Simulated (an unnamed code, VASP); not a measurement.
## GaAs in VASP and in the unnamed code

```xyz
2
Lattice="2.6990 0.0000 0.0000 0.0000 5.3404 0.0000 0.0000 0.0000 2.7444" Properties=species:S:1:pos:R:3 pbc="T T T"
Ga    0.0000    2.6702    2.2635
As    0.0000    0.0000    2.2647
```

Change from the starting cell: strain -0.0200 x Voigt [0, 1, 0, 0, 0, 0], atoms carried along.

Alike in both runs: task single point; functional PBE; k mesh 22 × 12 × 22; occupations gaussian, width 0.15 eV; no spin polarisation.

```csv
,VASP,unnamed code
version,VASP 6.6.1,unnamed code
potentials or method,"VASP PAW PBE potentials, release 64 (Ga_d, As), cutoff 520 eV","scalar-relativistic, plane waves, PAW"
valence electrons in the cell,18,28
```

The unnamed code gave:

```
gap on the k mesh at the Fermi level (eV)                     : none
pressure (GPa)                                                : 1.3
traceless stress, the component that is largest in VASP (GPa) : -2.50
```

Task: Estimate VASP's values.

Result: gap on the k mesh at the Fermi level (eV): none; pressure (GPa): 1.4; traceless stress, the component that is largest in VASP (GPa): -2.52.

A gap of «none» marks a metal or a gap that the smearing closes. VASP's potentials hold 18 valence electrons a cell and the unnamed code's 28, so a difference there can come from the potentials and not from the codes.

Run times:

- unnamed code: 20 s of wall time on 1 thread of an AMD EPYC 9R45 (Zen 5), started by `dft run input.yaml --threads 1 --pin off --max-ram 2560MiB --backend cpu --events-out ev --progress --plain --runs-dir out`.

Each time is that of a single run on a host shared with other jobs, which can slow it. A time includes anything else that the run computed. The unnamed code was a development build. These times show the scale of the cost.
